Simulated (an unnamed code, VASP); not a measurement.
## Two plane-wave programs on Sc4InSb

```
CELL_PARAMETERS angstrom
4.84564 0.00000 0.00000
0.00000 4.84564 0.00000
0.00000 0.00000 6.80403
ATOMIC_POSITIONS crystal
Sc 0.50000 0.00000 0.75341
Sc 0.00000 0.50000 0.24659
Sc 0.50000 0.00000 0.24659
Sc 0.00000 0.50000 0.75341
In 0.00000 0.00000 0.00000
Sb 0.50000 0.50000 0.50000
```

Change from the starting cell: species swapped into the Na4SeS type (P4/mmm, No. 123).

Alike in both runs: functional PBE; k mesh 8 × 8 × 6; occupations gaussian, width 0.1 eV; no spin polarisation.

The unnamed code relaxed the structure, and its values are those at the end. VASP's run is a single point on that final structure, the one shown.

|  | VASP | unnamed code |
| --- | --- | --- |
| version | VASP 6.6.1 | unnamed code |
| potentials or method | VASP PAW PBE potentials, release 64 (Sc_sv, In_d, Sb) | scalar-relativistic, plane waves, PAW |
| plane-wave cutoff (eV) | 520 | 420 |
| valence electrons in the cell | 62 | 72 |

VASP gave:

- gap on the k mesh at the Fermi level (eV): none
- pressure (GPa): 0.1
- rms of the force components (eV/Å): 0.004

Q: Which values does the unnamed code return?

A: gap on the k mesh at the Fermi level (eV): none; pressure (GPa): 0.0; rms of the force components (eV/Å): 0.000.

A gap of «none» marks a metal or a gap that the smearing closes. The functional is the same, so the differences come from potentials, cutoffs and numerics. VASP's potentials hold 62 valence electrons a cell and the unnamed code's 72, so a difference there can come from the potentials and not from the codes.

Neither program's run includes spin-orbit coupling.

Run times:

|  | unnamed code | VASP |
| --- | --- | --- |
| wall time | 144 s | not given |
| run on | 1 thread | 1 core |
| processor | Arm Neoverse V1 | AMD EPYC 9R45 (Zen 5) |
| launch command | `dft run input.yaml --threads 1 --pin off --max-ram 2560MiB --backend cpu --events-out ev --progress --plain --runs-dir out` | `mpirun -np 1 vasp_std > vasp.out` |

Each run was timed once on a shared host, so it is rough. The unnamed code's time covers its whole relaxation, of 4 steps. The unnamed code was a development build.
